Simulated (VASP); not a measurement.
Set up this calculation in VASP 6.6.1, as the native input.

```yaml
Task: relaxation of shape and atoms at fixed volume
Functional: LDA
Potentials_or_basis: VASP PAW LDA potentials, release 64 (Ti_sv)
Cutoff: 600 eV
k_mesh: 18 × 18 × 10
Occupations: fermi-dirac, width 0.15 eV
Spin: no spin polarisation
Dipole_correction: no
Further_INCAR_settings: ALGO = Fast; EDIFF = 1e-06; IBRION = 2; EDIFFG = -0.001; NSW = 80; ISIF = 4
```

The structure of Ti lies in POSCAR:

```
Ti
1.0
    2.8455062570      0.0000000000      0.0000000000
   -1.4227531285      2.4642807052      0.0000000000
    0.0000000000      0.0000000000      4.5154801751
Ti
2
Direct
    0.3333333333      0.6666666667      0.2500000000
    0.6666666667      0.3333333333      0.7500000000
```

One way to write it, as run:

INCAR

```
SYSTEM = Ti
PREC     = Accurate       ! precision mode
ENCUT    = 600            ! plane-wave cutoff, eV
EDIFF    = 1E-6           ! SCF threshold, eV
ISMEAR   = -1             ! smearing method
SIGMA    = 0.15           ! smearing width, eV
LREAL    = .FALSE.        ! projectors in reciprocal space
LASPH    = .TRUE.         ! aspherical terms in the spheres
NELM     = 80             ! most SCF steps
ALGO     = Fast           ! electronic algorithm
ISIF     = 4              ! what is computed and relaxed
LWAVE    = .FALSE.        ! write WAVECAR
LCHARG   = .FALSE.        ! write CHGCAR
IBRION   = 2              ! ionic algorithm
NSW      = 80             ! ionic steps
EDIFFG   = -0.001         ! ionic threshold
```

KPOINTS

```
regular mesh
0
G
  18 18 10
  0 0 0
```

Potentials or basis: VASP PAW LDA potentials, release 64 (Ti_sv).

The run is started by

```console
$ cat potpaw_LDA.64/Ti_sv/POTCAR > POTCAR
$ mpirun -np 1 vasp_std > vasp.out
```

Results of the run:

```yaml
Energy_gained_by_relaxing: 0.0 meV/atom
Ionic_steps: 7
Pressure_after_relaxing: 2.4 GPa
Band_gap_on_the_k_mesh: zero (bands 12 and 13 overlap by 1.16 eV)
```

Run time: 6.4 min on 1 thread of Intel(R) Xeon(R) 6975P-C (Granite Rapids), on a shared host, peak memory 0.24 GiB.
